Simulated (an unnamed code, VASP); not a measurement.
# Two plane-wave programs on PtPb

INCAR

```
ALGO = Normal
EDIFF = 1E-6
ENCUT = 500
GGA = PE
GGA_COMPAT = F
ISIF = 2
ISMEAR = -5
LASPH = T
LCHARG = F
LREAL = F
LWAVE = F
NBANDS = 32
NELM = 120
PREC = Accurate
SIGMA = 0.1
```

Contents of KPOINTS:

```
k-points
0
Gamma
  6 4 3
```

File POSCAR:

```
PtPb
1.0
    3.2126330000      0.0000000000      0.0000000000
    0.0000000000      4.1667500000      0.0000000000
    0.0000000000      0.0000000000      7.0830670000
Pb Pt
2 2
Direct
    0.2500000000      0.7500000000      0.4527000000
    0.7500000000      0.2500000000      0.5473000000
    0.2500000000      0.2500000000      0.2213000000
    0.7500000000      0.7500000000      0.7787000000
```

Input for the unnamed code:

```yaml
crystal:
  lattice:
    - [3.212633, 0.0, 0.0]
    - [0.0, 4.16675, 0.0]
    - [0.0, 0.0, 7.083067]
  atoms:
    - { symbol: Pb, position: [0.25, 0.75, 0.4527] }
    - { symbol: Pb, position: [0.75, 0.25, 0.5473] }
    - { symbol: Pt, position: [0.25, 0.25, 0.2213] }
    - { symbol: Pt, position: [0.75, 0.75, 0.7787] }
  symmetry: { tolerance: 0.0003 }
kpoints:
  mp_grid: { grid: [6, 4, 3], shift: [0, 0, 0] }
magnetization:
  spin_polarized: false
scf:
  occupations: { method: tetrahedron }
hamiltonian:
  pseudopotentials: { kind: paw }
  xc: pbe
basis:
  ecutwfc: 420
  ecutrho_ratio: 9
output:
  forces: true
  stress: true
  eigenvalues: true
```

Alike in both runs: task single point; functional PBE; k mesh 6 × 4 × 3; occupations tetrahedron; no spin polarisation.

|  | VASP | unnamed code |
| --- | --- | --- |
| version | VASP 6.6.1 | unnamed code |
| potentials or method | VASP PAW PBE potentials, release 64 (Pb_d, Pt) | PAW plane waves |
| plane-wave cutoff (eV) | 500 | 420 |
| valence electrons in the cell | 48 | 64 |

```tsv
	VASP	unnamed code	unnamed code less VASP
gap on the k mesh at the Fermi level (eV)	none	none	-
pressure (GPa)	28.4	28.3	-0.09
traceless stress, the component that is largest in VASP (GPa)	19.36	19.35	-0.010
rms of the force components (eV/Å)	1.498	1.496	-0.0025
```

Atom by atom the forces differ by 0.006 eV/Å (rms over components). A gap of «none» marks a metal or a gap that the smearing closes. Both programs put the cell under a high pressure, so it lies far from rest at this level. VASP's potentials hold 48 valence electrons a cell and the unnamed code's 64, so a difference there can come from the potentials and not from the codes. The unnamed code's warnings: band table not solved further, tetrahedron derivatives may miss energy slope.

The k mesh is coarse, so the values compare programs but aren't converged. Spin-orbit coupling is off throughout.

Cost of the runs:

|  | unnamed code | VASP |
| --- | --- | --- |
| wall time | 2.9 s | not given |
| run on | 1 thread | 1 core |
| processor | Intel Xeon 6975P-C (Granite Rapids) | Intel Xeon (Emerald Rapids) |
| launch command | `dft run input.yaml --threads 1 --pin off --max-ram 2560MiB --backend cpu --events-out ev --progress --plain --runs-dir out` | `mpirun -np 1 vasp_std > vasp.out` |

Each run was timed once on a host shared with other jobs, which can slow it. A run may also have computed things that aren't shown. The unnamed code was a development build.
